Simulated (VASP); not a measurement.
Input of a VASP 6.6.1 run:

File INCAR:

```
SYSTEM = MnS
ALGO = Normal
EDIFF = 1E-7
ENCUT = 520
GGA = PE
ISIF = 2
ISMEAR = 0
LASPH = .True.
LCHARG = .False.
LREAL = .False.
LWAVE = .False.
NBANDS = 16
NELM = 60
PREC = Accurate
SIGMA = 0.05
```

Contents of KPOINTS:

```
k-points
0
Gamma
  12 12 12
  0 0 0
```

The input POSCAR:

```
MnS
1.0
    0.0000000000      2.3615296015      2.3615296015
    2.3615296015      0.0000000000      2.3615296015
    2.3615296015      2.3615296015      0.0000000000
Mn S
1 1
Direct
    0.0000000000      0.0000000000      0.0000000000
    0.5000000000      0.5000000000      0.5000000000
```

Potentials or basis: VASP PAW PBE potentials, release 64 (Mn_pv, S).

Run with:

```sh
$ cat potpaw_PBE.64/Mn_pv/POTCAR potpaw_PBE.64/S/POTCAR > POTCAR
$ mpirun -np 1 vasp_std > vasp.out
```

Problem. What does it give for the pressure?

Solution. -2.8 GPa.

Caveat: the run has no spin polarisation; semilocal functionals often make such compounds metallic where correlation or magnetic order opens a gap, which also shifts bond lengths. Spin polarisation is off, so any magnetic state and its effect on volume and gap are missing.

Run time: the PBE single point behind this (2 atoms in its input) took 46 s on one MPI rank of Intel Xeon Platinum 8259CL (Skylake/Cascade Lake). The host was shared with other jobs.
